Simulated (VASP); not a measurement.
Ag, 4 atoms in the cell. The cell holds a slab with vacuum, 4 atoms: a = 2.936 Å, b = 2.936 Å, c = 29.083 Å, α = 90.00°, β = 90.00°, γ = 120.00°. 

| Item | Value |
| --- | --- |
| Program | VASP 6.6.1 |
| Task | single point |
| Functional | PBE |
| Potentials or basis | VASP PAW PBE potentials, release 64 (Ag) |
| Cutoff | 400 eV |
| k mesh | 15 × 15 × 1 |
| Occupations | methfessel-paxton, width 0.1 eV |
| Spin | no spin polarisation |
| Dipole correction | yes |
| Further INCAR settings | ALGO = Normal; EDIFF = 1e-06; NBANDS = 30; NELMDL = -8 |

Potentials or basis: VASP PAW PBE potentials, release 64 (Ag).

Run with:

```bash
$ cat potpaw_PBE.64/Ag/POTCAR > POTCAR
$ mpirun -np 1 vasp_std > vasp.out
```

Hardware: 1 thread of Intel Xeon 8481C (shared host).

Question: Estimate the wall time of this run.

Answer: Run time: 3.3 min on 1 thread of Intel Xeon 8481C, with other jobs on the host, peak memory 0.3 GiB. Counts: scf iterations 26, k points 27.
